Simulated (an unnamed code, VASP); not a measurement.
# Two plane-wave programs on C

The input INCAR:

```
SYSTEM = C
  ALGO = Normal
  EDIFF = 1E-6
  ENCUT = 910
  GGA_COMPAT = .False.
  ISIF = 2
  ISMEAR = 0
  LASPH = .True.
  LCHARG = .False.
  LREAL = .False.
  LWAVE = .False.
  NBANDS = 11
  NELM = 120
  PREC = Accurate
  SIGMA = 0.05
```

The input KPOINTS:

```
k-points
0
Gamma
  12 12 12
  0 0 0
```

POSCAR

```
C
1.0
    0.0000000000      1.8982028646      1.7657701066
    1.6333373486      0.0000000000      1.7657701066
    1.6333373486      1.8982028646      0.0000000000
C
2
Direct
    0.5000000000      0.5000000000      0.5000000000
    0.7500000000      0.7500000000      0.7500000000
```

Input for the unnamed code:

```yaml
crystal:
  lattice:
    - [0.0, 1.8982028646, 1.7657701066]
    - [1.6333373486, 0.0, 1.7657701066]
    - [1.6333373486, 1.8982028646, 0.0]
  atoms:
    - { symbol: C, position: [0.5, 0.5, 0.5] }
    - { symbol: C, position: [0.75, 0.75, 0.75] }
basis:
  ecutwfc: 520.0
kpoints:
  mp_grid: { grid: [12, 12, 12] }
hamiltonian:
  xc: lda
  pseudopotentials: { kind: paw, paw: { folder: soft_1 } }
scf:
  occupations: { method: gaussian, width: 0.05 }
output:
  forces: true
  stress: true
  eigenvalues: true
  write_density: true
  write_potential: true
  elf: true
  volumetric_format: npy
```

Change from the starting cell: strain +e along x and -e along y -0.0750, strain +e along z and -e/2 along x and y +0.0000.

Alike in both runs: task single point; functional LDA; k mesh 12 × 12 × 12; occupations gaussian, width 0.05 eV; no spin polarisation.

```csv
,VASP,unnamed code
version,VASP 6.6.1,unnamed code
potentials or method,"VASP PAW LDA potentials, release 64 (C_h), cutoff 910 eV","scalar-relativistic, plane waves, PAW"
valence electrons in the cell,8,8
```

VASP gave:

```
gap on the k mesh at the Fermi level (eV) : 1.37
least direct gap on the mesh (eV)         : 3.79
```

**Question.** Estimate the unnamed code's values.

**Answer.** gap on the k mesh at the Fermi level (eV): 1.38; least direct gap on the mesh (eV): 3.79.

LDA's correlation is that of Perdew and Zunger in VASP and of Perdew and Wang (1992) in the unnamed code.

Noted on VASP's run: the cutoff is short for stress, so the pressure is rough.

Cost of the runs:

- unnamed code: 2.8 s of wall time on 1 thread of an Arm Neoverse V2, started by `dft run input.yaml --threads 1 --pin off --max-ram 2048MiB --backend cpu --events-out ev --progress --plain --runs-dir out`.

Each run was timed once on a shared host, so it is rough. A run may also have computed things that aren't shown. The unnamed code was a development build. These times show the scale of the cost.
